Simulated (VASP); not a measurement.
# Si (a cell with a defect) in VASP: single point with PBEsol

Aim: the single point of Si (a cell with a defect) with PBEsol.

Everything below comes from runs of VASP 6.6.1. Logs are shortened: lines on timing, memory, paths and dates and some standing lists are left out, and cuts for length are marked.

## (1) The cell of the first run

The cell holds a defect, 62 atoms: a = 10.866 Å, b = 10.866 Å, c = 10.866 Å, α = 90.00°, β = 90.00°, γ = 90.00°.

## (2) Single point, PBEsol

The input, INCAR:

```
ALGO     = Normal         # electronic algorithm
EDIFF    = 1E-6           # SCF threshold, eV
ENCUT    = 400            # plane-wave cutoff, eV
GGA      = PS             # functional
GGA_COMPAT= F            
ISIF     = 2              # what is computed and relaxed
ISMEAR   = -1             # smearing method
LASPH    = T              # aspherical terms in the spheres
LCHARG   = F              # write CHGCAR
LREAL    = Auto         
LWAVE    = F              # write WAVECAR
NBANDS   = 161            # bands
NELECT   = 250.0        
NELM     = 120            # most SCF steps
PREC     = Accurate       # precision mode
SIGMA    = 0.05           # smearing width, eV
```

The input, KPOINTS:

```
k-points
0
Gamma
  1 1 1
```

The input, POSCAR:

```
Si
1.0
   10.8655790000      0.0000000000      0.0000000000
    0.0000000000     10.8655790000      0.0000000000
    0.0000000000      0.0000000000     10.8655790000
Si
62
Direct
    0.0001480000      0.0002180000      0.0001730000
    0.9994850000      0.9997780000      0.5011200000
    0.9995630000      0.5013530000      0.9994230000
    0.9995310000      0.5004070000      0.5003410000
    0.5012240000      0.9997060000      0.9994760000
    0.5003780000      0.9995110000      0.5003670000
    0.5003570000      0.5004370000      0.9995000000
    0.1249630000      0.1249080000      0.1247680000
    0.1253980000      0.1256160000      0.6237230000
    0.1254660000      0.6238810000      0.1253600000
    0.1257760000      0.6246670000      0.6245650000
    0.6238280000      0.1255310000      0.1254050000
    0.6248440000      0.1255800000      0.6245860000
    0.6248400000      0.6247090000      0.1254750000
    0.2503530000      0.2505160000      0.9989420000
    0.2530160000      0.2529510000      0.5010180000
    0.2519370000      0.7488050000      0.9989280000
    0.2546570000      0.7464910000      0.4993440000
    0.7487410000      0.2519600000      0.9988910000
    0.7461480000      0.2549740000      0.4993540000
    0.7499690000      0.7501210000      0.9996090000
    0.7417600000      0.7415550000      0.5112920000
    0.3749530000      0.3750420000      0.1251260000
    0.3836480000      0.3832660000      0.6134320000
    0.3763640000      0.8731400000      0.1258590000
    0.3785420000      0.8704580000      0.6253880000
    0.8731660000      0.3762920000      0.1258520000
    0.8701720000      0.3788410000      0.6253550000
    0.8745290000      0.8746660000      0.1258200000
    0.8722000000      0.8720210000      0.6237130000
    0.2505120000      0.9991470000      0.2502840000
    0.2518170000      0.9991970000      0.7486980000
    0.2528750000      0.5011810000      0.2528140000
    0.2549960000      0.4995120000      0.7461010000
    0.7487020000      0.9990610000      0.2519080000
    0.7501820000      0.9997850000      0.7498480000
    0.7463930000      0.4995500000      0.2546630000
    0.7416840000      0.5114950000      0.7416510000
    0.3751080000      0.1252180000      0.3749190000
    0.3762780000      0.1261290000      0.8729940000
    0.3831800000      0.6140020000      0.3829380000
    0.3787540000      0.6255040000      0.8702440000
    0.8730350000      0.1261870000      0.3761340000
    0.8746610000      0.1259400000      0.8745420000
    0.8704000000      0.6254590000      0.3786120000
    0.8721170000      0.6240130000      0.8719300000
    0.9991920000      0.2504530000      0.2502790000
    0.9989340000      0.2520480000      0.7486370000
    0.9990120000      0.7488410000      0.2517800000
    0.9999910000      0.7500220000      0.7498830000
    0.5011440000      0.2530420000      0.2528610000
    0.4996970000      0.2547400000      0.7462250000
    0.4996870000      0.7463960000      0.2545660000
    0.5110800000      0.7419950000      0.7416930000
    0.1252420000      0.3750510000      0.3749710000
    0.1259980000      0.3764410000      0.8728940000
    0.1258940000      0.8733120000      0.3761380000
    0.1258950000      0.8747220000      0.8745780000
    0.6133420000      0.3837280000      0.3833530000
    0.6254270000      0.3788420000      0.8702610000
    0.6254630000      0.8703070000      0.3787440000
    0.6238550000      0.8722770000      0.8719420000
```

Potentials or basis: VASP PAW PBE potentials, release 64 (Si).

Command:

```sh
$ cat potpaw_PBE.64/Si/POTCAR > POTCAR
$ mpirun -np 1 vasp_gam > vasp.out
```

OUTCAR:

```text
EDIFF = 1E-6
   ENCUT = 400
   GGA = PS
   ISIF = 2
   ISMEAR = -1
   LASPH = T
   LREAL = Auto
   NELECT = 250.0
   NELM = 120
   PREC = Accurate

 ion  position               nearest neighbor table
   1  0.000  0.000  0.000-   8 2.35  29 2.36  58 2.36  44 2.36
   2  0.999  1.000  0.501-   9 2.35  30 2.37  43 2.37  57 2.37
   3  1.000  0.501  0.999-  10 2.35  46 2.37  56 2.37  27 2.37
   4  1.000  0.500  0.500-  11 2.35  45 2.36  28 2.36  55 2.36
   5  0.501  1.000  0.999-  12 2.35  62 2.37  25 2.37  40 2.37
   6  0.500  1.000  0.500-  13 2.35  26 2.36  61 2.36  39 2.36
[... 42 lines left out ...]
  49  0.999  0.749  0.252-  57 2.36  29 2.36  10 2.37  45 2.38
  50  1.000  0.750  0.750-  58 2.35  46 2.36  30 2.36  11 2.36
  51  0.501  0.253  0.253-  59 2.35  39 2.36  23 2.36  12 2.37
  52  0.500  0.255  0.746-  60 2.35  13 2.36  24 2.37  40 2.38
  53  0.500  0.746  0.255-  61 2.35  14 2.36  41 2.37  25 2.38
  54  0.511  0.742  0.742-  62 2.35  26 2.37  42 2.37
  55  0.125  0.375  0.375-  47 2.35  33 2.36  16 2.36   4 2.36
  56  0.126  0.376  0.873-  48 2.36  15 2.36   3 2.37  34 2.38
  57  0.126  0.873  0.376-  49 2.36  31 2.36   2 2.37  18 2.38
  58  0.126  0.875  0.875-  50 2.35  32 2.36  17 2.36   1 2.36
  59  0.613  0.384  0.383-  51 2.35  20 2.37  37 2.37
  60  0.625  0.379  0.870-  52 2.35   7 2.36  38 2.37  19 2.38
  61  0.625  0.870  0.379-  53 2.35   6 2.36  22 2.37  35 2.38
  62  0.624  0.872  0.872-  54 2.35  36 2.36  21 2.36   5 2.37

  LATTYP: Found a simple cubic cell.
 ALAT       =    10.8655790000

  Lattice vectors:

 A1 = (  10.8655790000,   0.0000000000,   0.0000000000)
 A2 = (   0.0000000000,  10.8655790000,   0.0000000000)
 A3 = (   0.0000000000,   0.0000000000,  10.8655790000)

Analysis of symmetry for initial positions (statically):
=====================================================================
 Subroutine PRICEL returns:
 Original cell was already a primitive cell.

 Routine SETGRP: Setting up the symmetry group for a
 simple cubic supercell.

 Subroutine GETGRP returns: Found  1 space group operations
 (whereof  1 operations were pure point group operations)
 out of a pool of 48 trial point group operations.

The static configuration has the point symmetry C_1 .

Analysis of symmetry for dynamics (positions and initial velocities):
=====================================================================
 Subroutine PRICEL returns:
 Original cell was already a primitive cell.

 Routine SETGRP: Setting up the symmetry group for a
 simple cubic supercell.

 Subroutine GETGRP returns: Found  1 space group operations
 (whereof  1 operations were pure point group operations)
 out of a pool of 48 trial point group operations.

The dynamic configuration has the point symmetry C_1 .

 Subroutine INISYM returns: Found  1 space group operations
 (whereof  1 operations are pure point group operations),
 and found     1 'primitive' translations

----------------------------------------------------------------------------------------

                                     Primitive cell

  volume of cell :    1282.7990

  direct lattice vectors                    reciprocal lattice vectors
    10.865579000  0.000000000  0.000000000     0.092033752  0.000000000  0.000000000
     0.000000000 10.865579000  0.000000000     0.000000000  0.092033752  0.000000000
     0.000000000  0.000000000 10.865579000     0.000000000  0.000000000  0.092033752

  length of vectors
    10.865579000 10.865579000 10.865579000     0.092033752  0.092033752  0.092033752

  position of ions in fractional coordinates (direct lattice)
     0.000148000  0.000218000  0.000173000
     0.999485000  0.999778000  0.501120000
     0.999563000  0.501353000  0.999423000
     0.999531000  0.500407000  0.500341000
     0.501224000  0.999706000  0.999476000
     0.500378000  0.999511000  0.500367000
[... 54 lines left out ...]
     0.625463000  0.870307000  0.378744000
     0.623855000  0.872277000  0.871942000

  ion indices of the primitive-cell ions
   primitive index   ion index
                 1           1
                 2           2
                 3           3
                 4           4
                 5           5
                 6           6
[... 54 lines left out ...]
                61          61
                62          62

----------------------------------------------------------------------------------------

 KPOINTS: k-points

Automatic generation of k-mesh.
 Grid dimensions read from file:
 generate k-points for:    1    1    1

 Generating k-lattice:

  Cartesian coordinates                     Fractional coordinates (reciprocal lattice)
     0.092033752  0.000000000  0.000000000     1.000000000  0.000000000  0.000000000
     0.000000000  0.092033752  0.000000000     0.000000000  1.000000000  0.000000000
     0.000000000  0.000000000  0.092033752     0.000000000  0.000000000  1.000000000

  Length of vectors
     0.092033752  0.092033752  0.092033752

  Shift w.r.t. Gamma in fractional coordinates (k-lattice)
     0.000000000  0.000000000  0.000000000

 Subroutine IBZKPT returns following result:
 ===========================================

 Found      1 irreducible k-points:

 Following reciprocal coordinates:
            Coordinates               Weight
  0.000000  0.000000  0.000000      1.000000
   k-points           NKPTS =      1   k-points in BZ     NKDIM =      1   number of bands    NBANDS=    161
   number of dos      NEDOS =    301   number of ions     NIONS =     62
   total plane-waves  NPLWV = 373248
   dimension x,y,z NGX =    72 NGY =   72 NGZ =   72
   dimension x,y,z NGXF=   144 NGYF=  144 NGZF=  144
   ions per type =              62
   NGX,Y,Z   is equivalent  to a cutoff of  11.02, 11.02, 11.02 a.u.
   NGXF,Y,Z  is equivalent  to a cutoff of  22.03, 22.03, 22.03 a.u.
 SYSTEM =  unknown system
   PREC   = accura    normal or accurate (medium, high low for compatibility)
   ISTART =      0    job   : 0-new  1-cont  2-samecut
   ICHARG =      2    charge: 1-file 2-atom 10-const
   ISPIN  =      1    spin polarized calculation?
   LNONCOLLINEAR =      F non collinear calculations
   LSORBIT =      F    spin-orbit coupling
   LASPH  =      T    aspherical Exc in radial PAW
   ENCUT  =  400.0 eV  29.40 Ry    5.42 a.u.  17.72 17.72 17.72*2*pi/ulx,y,z
   NELM   =    120;   NELMIN=  2; NELMDL= -5     # of ELM steps
   EDIFF  = 0.1E-05   stopping-criterion for ELM
   LREAL  =      T    real-space projection
   EDIFFG = 0.1E-04   stopping-criterion for IOM
   NSW    =      0    number of steps for IOM
   IBRION =     -1    ionic relax: 0-MD 1-quasi-New 2-CG
   NFREE  =      0    steps in history (QN), initial steepest desc. (CG)
   ISIF   =      2    stress and relaxation
   ISYM   =      2    0-nonsym 1-usesym 2-fastsym
   POTIM  = 0.5000    time-step for ionic-motion
   TEBEG  =    0.0;   TEEND  =   0.0 temperature during run
   PSTRESS=    0.0 pullay stress
   NELECT =     250.0000    total number of electrons
   NUPDOWN=      -1.0000    fix difference up-down
   EMIN   =  10.00;   EMAX   =-10.00  energy-range for DOS
   EFERMI =   0.00;   METHOD = LEGACY
   ISMEAR =    -1;   SIGMA  =   0.05  broadening in eV -4-tet -1-fermi 0-gaus
   EFERMI_NEDOS =   21; number of points for ismear=-14 and -15
   IALGO  =     38    algorithm
   IMIX   =      4    mixing-type and parameters
     AMIX     =   0.40;   BMIX     =  1.00
     AMIX_MAG =   1.60;   BMIX_MAG =  1.00
  volume/ion in A,a.u.               =      20.69       139.63
  Fermi-wavevector in a.u.,A,eV,Ry     =   0.949151  1.793635 12.257319  0.900888
  Thomas-Fermi vector in A             =   2.077407
   LORBIT       =      0    0 simple, 1 ext, 2 COOP (PROOUT), +10 PAW based schemes
   GGA     = PS    functional components
   LHFCALC =     F    Hartree Fock is set to
   AEXX    =    0.0000 exact exchange contribution
   IVDW    =     0    specifies the selected vdW correction
   LEPSILON=     F    determine dielectric tensor
   LRPA    =     F    only Hartree local field effects (RPA)
 non-spin polarized calculation
  energy-cutoff  :      400.00
  volume of cell :     1282.80
 maximum number of plane-waves:     11564
 NGX is ok and might be reduce to    70

 number of electron     249.9999981 magnetization

 Free energy of the ion-electron system (eV)
  ---------------------------------------------------
  ext. energy  EPLUGINS =         0.00000000
  ---------------------------------------------------
  free energy    TOTEN  =      -333.95526282 eV

  energy without entropy =     -333.91471330  energy(sigma->0) =     -333.93498806

 E-fermi :   5.8992     XC(G=0):  -9.4441

 val. band max:        5.7006128780   @ k =   0.0000   0.0000   0.0000
 cond. band min:       6.1310187709   @ k =   0.0000   0.0000   0.0000
 fundamental gap:      0.4304058929
 Fermi energy:         5.8992208773

 k-point     1 :       0.0000    0.0000    0.0000
  band No.  band energies     occupation
      1      -6.4148      2.00000
      2      -5.3736      2.00000
      3      -5.3735      2.00000
      4      -5.3507      2.00000
      5      -5.3505      2.00000
      6      -5.3282      2.00000
[... 129 lines left out ...]
    136       6.6087      0.00000
    137       6.7083      0.00000
 [bands above 137 left out]

------------------------ aborting loop because EDIFF is reached ----------------------------------------

  FORCE on cell =-STRESS in cart. coord.  units (eV):
  Direction    XX          YY          ZZ          XY          YZ          ZX
  --------------------------------------------------------------------------------------
  -------------------------------------------------------------------------------------
  Total       13.3988729     13.4008980     13.4094068      3.6927083      3.6844698      3.7269365
  in kB       16.7347885     16.7373178     16.7479450      4.6120814      4.6017918      4.6548313
  external PRESSURE =      16.7400171 kB  Pullay stress =       0.0000000 kB

 VOLUME and BASIS-vectors are now :
 -----------------------------------------------------------------------------
  energy-cutoff  :      400.00
  volume of cell :     1282.80
      direct lattice vectors                 reciprocal lattice vectors
    10.865579000  0.000000000  0.000000000     0.092033752  0.000000000  0.000000000
     0.000000000 10.865579000  0.000000000     0.000000000  0.092033752  0.000000000
     0.000000000  0.000000000 10.865579000     0.000000000  0.000000000  0.092033752

 POSITION                                       TOTAL-FORCE (eV/Angst)
 -----------------------------------------------------------------------------------
      0.00161      0.00237      0.00188        -0.000252     -0.000012     -0.003297
     10.85998     10.86317      5.44496         0.000922     -0.002044     -0.004925
     10.86083      5.44749     10.85931         0.000818     -0.005502      0.000233
     10.86048      5.43721      5.43649        -0.000697     -0.003959     -0.003806
      5.44609     10.86238     10.85989        -0.005145     -0.000185     -0.000611
      5.43690     10.86027      5.43678        -0.001511     -0.000149     -0.003412
[... 54 lines left out ...]
      6.79602      9.45639      4.11527        -0.002569      0.001238      0.007083
      6.77855      9.47779      9.47415         0.006576     -0.000472      0.001393
 -----------------------------------------------------------------------------------
    total drift:                                0.000812      0.003180      0.002357

  FREE ENERGIE OF THE ION-ELECTRON SYSTEM (eV)
  ---------------------------------------------------
  free  energy   TOTEN  =      -333.9552628196 eV

  energy  without entropy=     -333.9147133037  energy(sigma->0) =     -333.93498806
```

Run time: 5.5 min. Hardware: 1 thread of Intel Xeon 8481C, shared host; peak memory 0.73 GiB.

What came out:

```
Free energy   : -333.9553 eV
Largest force : 0.011 eV/Å
```

Forces in eV/Å, atoms in the order of the input:
```
Si   0.000  0.000 -0.003
Si   0.001 -0.002 -0.005
Si   0.001 -0.006  0.000
Si  -0.001 -0.004 -0.004
Si  -0.005  0.000 -0.001
Si  -0.002  0.000 -0.003
Si  -0.002 -0.003 -0.003
Si  -0.001  0.001  0.001
Si   0.000  0.001  0.003
Si  -0.001  0.006 -0.001
Si  -0.002  0.005  0.003
Si   0.003  0.001  0.000
Si   0.000  0.003  0.001
Si   0.001  0.003  0.000
Si  -0.002 -0.001  0.004
Si   0.000  0.000 -0.005
Si   0.000  0.005  0.001
Si  -0.003 -0.005  0.007
Si   0.007  0.000  0.003
Si  -0.004 -0.005  0.006
Si   0.001 -0.001  0.005
Si  -0.004  0.000 -0.001
Si   0.002  0.001 -0.006
Si  -0.001  0.004  0.000
Si  -0.006  0.001 -0.002
Si   0.004  0.004 -0.007
Si   0.001 -0.005 -0.002
Si   0.006  0.005 -0.006
Si   0.003  0.004 -0.004
Si   0.001  0.001  0.007
Si  -0.004  0.004 -0.002
Si   0.001  0.001  0.005
Si  -0.001 -0.006 -0.002
Si  -0.004  0.005 -0.006
Si   0.007  0.003 -0.002
Si  -0.002  0.005  0.001
Si  -0.007  0.006 -0.003
Si  -0.006  0.000 -0.005
Si  -0.001 -0.005  0.001
Si  -0.004 -0.003  0.000
Si   0.004 -0.005  0.009
Si   0.003 -0.006  0.004
Si  -0.001 -0.002 -0.003
Si   0.002 -0.005  0.002
Si   0.004 -0.005  0.004
Si   0.002  0.007  0.002
Si   0.004 -0.001 -0.002
Si   0.002  0.002  0.006
Si   0.001  0.005  0.002
Si   0.003 -0.001 -0.001
Si  -0.006  0.001  0.000
Si   0.005 -0.005 -0.004
Si   0.005 -0.002 -0.006
Si   0.005 -0.005 -0.002
Si  -0.006  0.000  0.002
Si  -0.002 -0.007  0.001
Si  -0.001  0.000 -0.007
Si  -0.003  0.002  0.003
Si   0.002 -0.001  0.001
Si  -0.003  0.005  0.003
Si  -0.003  0.001  0.007
Si   0.007  0.000  0.001
```

Levels at points of the mesh, in eV from the Fermi level:
```tsv
k point	band 123	band 124	band 125	band 126	band 127	band 128
(0.00, 0.00, 0.00)	-0.51	-0.20	-0.20	0.23	0.23	0.26
```

Caveat: the k points lie up to 0.58 Å⁻¹ apart; the cell carries a net charge on a neutralising background, which shifts energy and pressure; the cell is charged against a uniform background, so pressure and absolute levels hang on convention; the PAW data sets were made with another functional, which shifts forces and pressure a little.
